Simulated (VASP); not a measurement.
# Nb in VASP: further runs

Runs on Nb. Level: r2SCAN. Tasks: single point.

Program: VASP 6.6.1. These are calculated values, not measurements. Logs are shortened: lines on timing, memory, paths and dates and some standing lists are left out, and cuts for length are marked.

### 1 The cell of the first run

It takes space group I4/mmm (No. 139, tetragonal). Conventional cell: a = 2.923 Å, b = 2.923 Å, c = 4.447 Å, α = 90.00°, β = 90.00°, γ = 90.00°. Within 3.8 Å of Nb (site symmetry 4/mmm) lie 12 Nb at 2.92 to 3.04 Å.

### 2 Single point, r2SCAN

POSCAR reads:

```
Nb
1.0
   -1.4615094497      1.4615094497      2.2234734207
    1.4615094497     -1.4615094497      2.2234734207
    1.4615094497      1.4615094497     -2.2234734207
Nb
1
Direct
    0.0000000000      0.0000000000      0.0000000000
```

INCAR.step1 reads:

```
PREC = Accurate ; ENCUT = 520
ISMEAR = 0 ; SIGMA = 0.1
LREAL = F ; LASPH = T
NELM = 60 ; NBANDS = 12
GGA = PE ; ALGO = Normal
EDIFF = 1E-4 ; LWAVE = T
LCHARG = F
```

INCAR.step2 reads:

```
PREC = Accurate ; ENCUT = 520
EDIFF = 1E-7 ; ISMEAR = 0
SIGMA = 0.1 ; LREAL = F
LASPH = T ; NELM = 60
ALGO = Normal ; ISIF = 2
LWAVE = F ; LCHARG = T
METAGGA = R2SCAN ; LMIXTAU = T
LELF = T ; LVHAR = T
NBANDS = 12 ; ISTART = 1
```

KPOINTS reads:

```
regular mesh
0
Gamma
  8 8 8
```

Potentials or basis: VASP PAW PBE potentials, release 64 (Nb_sv).

On the command line:

```bash
$ cat potpaw_PBE.64/Nb_sv/POTCAR > POTCAR
$ cp INCAR.step1 INCAR
$ mpirun -np 1 vasp_std > vasp.out
$ cp INCAR.step2 INCAR
$ mpirun -np 1 vasp_std > vasp.out
```

OUTCAR:

```text
PREC = Accurate
   ENCUT = 520
   EDIFF = 1E-7
   ISMEAR = 0
   LREAL = F
   LASPH = T
   NELM = 60
   ISIF = 2
   METAGGA = R2SCAN
   ISTART = 1

 ion  position               nearest neighbor table
   1  0.000  0.000  0.000-

  LATTYP: Found a body centered tetragonal cell.
 ALAT       =     2.9230188994
 C/A-ratio  =     1.5213541186

  Lattice vectors:

 A1 = (  -1.4615094497,   1.4615094497,   2.2234734207)
 A2 = (   1.4615094497,  -1.4615094497,   2.2234734207)
 A3 = (   1.4615094497,   1.4615094497,  -2.2234734207)

Analysis of symmetry for initial positions (statically):
=====================================================================
 Subroutine PRICEL returns:
 Original cell was already a primitive cell.

 Routine SETGRP: Setting up the symmetry group for a
 body centered tetragonal supercell.

 Subroutine GETGRP returns: Found 16 space group operations
 (whereof 16 operations were pure point group operations)
 out of a pool of 16 trial point group operations.

The static configuration has the point symmetry D_4h.

Analysis of symmetry for dynamics (positions and initial velocities):
=====================================================================
 Subroutine PRICEL returns:
 Original cell was already a primitive cell.

 Routine SETGRP: Setting up the symmetry group for a
 body centered tetragonal supercell.

 Subroutine GETGRP returns: Found 16 space group operations
 (whereof 16 operations were pure point group operations)
 out of a pool of 16 trial point group operations.

The dynamic configuration has the point symmetry D_4h.

 Subroutine INISYM returns: Found 16 space group operations
 (whereof 16 operations are pure point group operations),
 and found     1 'primitive' translations

----------------------------------------------------------------------------------------

                                     Primitive cell

  volume of cell :      18.9974

  direct lattice vectors                    reciprocal lattice vectors
    -1.461509450  1.461509450  2.223473421     0.000000000  0.342112054  0.224873387
     1.461509450 -1.461509450  2.223473421     0.342112054  0.000000000  0.224873387
     1.461509450  1.461509450 -2.223473421     0.342112054  0.342112054  0.000000000

  length of vectors
     3.035762474  3.035762474  3.035762474     0.409400413  0.409400413  0.483819507

  position of ions in fractional coordinates (direct lattice)
     0.000000000  0.000000000  0.000000000

  ion indices of the primitive-cell ions
   primitive index   ion index
                 1           1

----------------------------------------------------------------------------------------

 KPOINTS: regular mesh

Automatic generation of k-mesh.
 Grid dimensions read from file:
 generate k-points for:    8    8    8

 Generating k-lattice:

  Cartesian coordinates                     Fractional coordinates (reciprocal lattice)
     0.000000000  0.042764007  0.028109173     0.125000000 -0.000000000  0.000000000
     0.042764007  0.000000000  0.028109173    -0.000000000  0.125000000  0.000000000
     0.042764007  0.042764007  0.000000000     0.000000000  0.000000000  0.125000000

  Length of vectors
     0.051175052  0.051175052  0.060477438

  Shift w.r.t. Gamma in fractional coordinates (k-lattice)
     0.000000000  0.000000000  0.000000000

 Subroutine IBZKPT returns following result:
 ===========================================

 Found     59 irreducible k-points:

 Following reciprocal coordinates:
            Coordinates               Weight
  0.000000  0.000000  0.000000      1.000000
  0.125000  0.000000  0.000000      8.000000
  0.250000  0.000000  0.000000      8.000000
  0.375000 -0.000000  0.000000      8.000000
  0.500000  0.000000  0.000000      4.000000
  0.125000  0.125000  0.000000      8.000000
[... 16 lines left out ...]
  0.250000  0.125000  0.125000     16.000000
  0.375000  0.125000  0.125000      8.000000
 [... further k-points ...]
   k-points           NKPTS =     59   k-points in BZ     NKDIM =     59   number of bands    NBANDS=     12
   number of dos      NEDOS =    301   number of ions     NIONS =      1
   total plane-waves  NPLWV =  13824
   dimension x,y,z NGX =    24 NGY =   24 NGZ =   24
   dimension x,y,z NGXF=    48 NGYF=   48 NGZF=   48
   ions per type =               1
   NGX,Y,Z   is equivalent  to a cutoff of  13.14, 13.14, 13.14 a.u.
   NGXF,Y,Z  is equivalent  to a cutoff of  26.29, 26.29, 26.29 a.u.
 SYSTEM =  unknown system
   PREC   = accura    normal or accurate (medium, high low for compatibility)
   ISTART =      1    job   : 0-new  1-cont  2-samecut
   ICHARG =      0    charge: 1-file 2-atom 10-const
   ISPIN  =      1    spin polarized calculation?
   LNONCOLLINEAR =      F non collinear calculations
   LSORBIT =      F    spin-orbit coupling
   LASPH  =      T    aspherical Exc in radial PAW
   ENCUT  =  520.0 eV  38.22 Ry    6.18 a.u.   5.64  5.64  5.64*2*pi/ulx,y,z
   NELM   =     60;   NELMIN=  2; NELMDL=  0     # of ELM steps
   EDIFF  = 0.1E-06   stopping-criterion for ELM
   LREAL  =      F    real-space projection
   EDIFFG = 0.1E-05   stopping-criterion for IOM
   NSW    =      0    number of steps for IOM
   IBRION =     -1    ionic relax: 0-MD 1-quasi-New 2-CG
   NFREE  =      0    steps in history (QN), initial steepest desc. (CG)
   ISIF   =      2    stress and relaxation
   ISYM   =      2    0-nonsym 1-usesym 2-fastsym
   POTIM  = 0.5000    time-step for ionic-motion
   TEBEG  =    0.0;   TEEND  =   0.0 temperature during run
   PSTRESS=    0.0 pullay stress
   NELECT =      13.0000    total number of electrons
   NUPDOWN=      -1.0000    fix difference up-down
   EMIN   =  10.00;   EMAX   =-10.00  energy-range for DOS
   EFERMI =   0.00;   METHOD = LEGACY
   ISMEAR =     0;   SIGMA  =   0.10  broadening in eV -4-tet -1-fermi 0-gaus
   EFERMI_NEDOS =   21; number of points for ismear=-14 and -15
   IALGO  =     38    algorithm
   IMIX   =      4    mixing-type and parameters
     AMIX     =   0.40;   BMIX     =  1.00
     AMIX_MAG =   1.60;   BMIX_MAG =  1.00
  volume/ion in A,a.u.               =      19.00       128.20
  Fermi-wavevector in a.u.,A,eV,Ry     =   1.442639  2.726192 28.316529  2.081206
  Thomas-Fermi vector in A             =   2.561136
   LORBIT       =      0    0 simple, 1 ext, 2 COOP (PROOUT), +10 PAW based schemes
   METAGGA = R2SCAN    functional components
   LHFCALC =     F    Hartree Fock is set to
   AEXX    =    0.0000 exact exchange contribution
   IVDW    =     0    specifies the selected vdW correction
   LEPSILON=     F    determine dielectric tensor
   LRPA    =     F    only Hartree local field effects (RPA)
 non-spin polarized calculation
 Gauss-broadening in eV      SIGMA  =   0.10
  energy-cutoff  :      520.00
  volume of cell :       19.00
 maximum number of plane-waves:       533
   NGX = 11   NGY = 11   NGZ = 11

 number of electron      13.0000000 magnetization

 Free energy of the ion-electron system (eV)
  ---------------------------------------------------
  ext. energy  EPLUGINS =         0.00000000
  ---------------------------------------------------
  free energy    TOTEN  =       -24.54723178 eV

  energy without entropy =      -24.53922358  energy(sigma->0) =      -24.54322768

 E-fermi :  10.7804     XC(G=0): -13.3083

 val. band max:       10.7292154873   @ k =   0.3750   0.1250   0.1250
 cond. band min:      10.7846179148   @ k =   0.2500   0.1250   0.0000
 fundamental gap:      0.0554024275
 Fermi energy:        10.7803602206

 k-point     1 :       0.0000    0.0000    0.0000
  band No.  band energies     occupation
      1     -45.8274      2.00000
      2     -20.5052      2.00000
      3     -20.4710      2.00000
      4     -20.4710      2.00000
      5       4.2237      2.00000
      6      10.3271      2.00000
      7      11.3189      0.00000
      8      11.3189      0.00000
      9      13.0343      0.00000
     10      14.3372      0.00000
     11      23.1121      0.00000
     12      26.7521      0.00000

 k-point     2 :       0.1250    0.0000    0.0000
  band No.  band energies     occupation
      1     -45.7980      2.00000
      2     -20.6725      2.00000
      3     -20.5267      2.00000
      4     -20.4854      2.00000
      5       4.8053      2.00000
      6      10.3279      2.00000
      7      11.0898      0.00001
      8      11.5723      0.00000
      9      12.9559      0.00000
     10      14.0543      0.00000
     11      24.2055      0.00000
     12      26.2143      0.00000

 k-point     3 :       0.2500    0.0000    0.0000
  band No.  band energies     occupation
      1     -45.7263      2.00000
      2     -21.1173      2.00000
      3     -20.6031      2.00000
      4     -20.5200      2.00000
      5       6.1123      2.00000
      6      10.0529      2.00000
      7      10.8945      0.10638
      8      11.8479      0.00000
      9      13.5316      0.00000
     10      13.9647      0.00000
     11      23.6697      0.00000
     12      26.3974      0.00000
[... 286 lines left out ...]
 k-point    23 :       0.2500    0.1250    0.1250
  band No.  band energies     occupation
      1     -45.6050      2.00000
      2     -21.4429      2.00000
      3     -20.9514      2.00000
      4     -20.7278      2.00000
      5       7.9795      2.00000
      6       9.3119      2.00000
      7      10.2156      2.00000
      8      12.1911      0.00000
      9      14.4595      0.00000
     10      16.9287      0.00000
     11      23.0748      0.00000
     12      26.3666      0.00000

 k-point    24 :       0.3750    0.1250    0.1250
  band No.  band energies     occupation
      1     -45.5796      2.00000
      2     -21.5588      2.00000
      3     -20.9690      2.00000
      4     -20.7724      2.00000
      5       8.0778      2.00000
      6       9.1015      2.00000
      7      10.7292      1.53050
      8      11.9325      0.00000
      9      15.3058      0.00000
     10      18.2169      0.00000
     11      20.9973      0.00000
     12      25.9923      0.00000

 [... further k-points ...]

------------------------ aborting loop because EDIFF is reached ----------------------------------------

  FORCE on cell =-STRESS in cart. coord.  units (eV):
  Direction    XX          YY          ZZ          XY          YZ          ZX
  --------------------------------------------------------------------------------------
  -------------------------------------------------------------------------------------
  Total       -0.9779818     -0.9779818      0.5988201      0.0000000      0.0000000     -0.0000000
  in kB      -82.4795278    -82.4795278     50.5023687      0.0000000      0.0000000     -0.0000000
  external PRESSURE =     -38.1522289 kB  Pullay stress =       0.0000000 kB

 VOLUME and BASIS-vectors are now :
 -----------------------------------------------------------------------------
  energy-cutoff  :      520.00
  volume of cell :       19.00
      direct lattice vectors                 reciprocal lattice vectors
    -1.461509450  1.461509450  2.223473421     0.000000000  0.342112054  0.224873387
     1.461509450 -1.461509450  2.223473421     0.342112054  0.000000000  0.224873387
     1.461509450  1.461509450 -2.223473421     0.342112054  0.342112054  0.000000000

 POSITION                                       TOTAL-FORCE (eV/Angst)
 -----------------------------------------------------------------------------------
      0.00000      0.00000      0.00000        -0.000000      0.000000     -0.000000
 -----------------------------------------------------------------------------------
    total drift:                                0.000000      0.000000     -0.000000

  FREE ENERGIE OF THE ION-ELECTRON SYSTEM (eV)
  ---------------------------------------------------
  free  energy   TOTEN  =       -24.5472317783 eV

  energy  without entropy=      -24.5392235811  energy(sigma->0) =      -24.54322768
```

Run time: 36 s. Hardware: 1 thread of AMD EPYC 9R45 (Zen 5), shared host; peak memory 0.11 GiB.

Results:

| Quantity | Value |
| --- | --- |
| Free energy | -24.5472 eV |
| Pressure | -3.8 GPa |
| Band gap on the k mesh | zero (an odd number of electrons rules out a gap without spin polarisation) |

Levels at points of the mesh, in eV from the Fermi level:
```csv
k point,band 3,band 4,band 5,band 6,band 7,band 8,band 9,band 10
"(0.00, 0.00, 0.00)",-31.25,-31.25,-6.56,-0.45,0.54,0.54,2.25,3.56
"(0.50, 0.00, 0.00)",-31.49,-31.35,-3.99,-0.44,0.56,1.24,4.66,5.05
"(0.50, 0.50, 0.00)",-31.83,-31.66,-4.15,-3.42,4.05,4.78,4.92,5.80
"(0.50, 0.50, 0.50)",-31.59,-31.59,-4.14,-3.38,2.70,5.03,5.36,5.36
```

Caveat: the stress differs along the axes, from -8 to 5 GPa; the PAW data sets were made with another functional, which shifts forces and pressure a little.

(Continued in part 2 of 2.)

The gap in the log of VASP goes by the Fermi energy; the results here count the filled bands.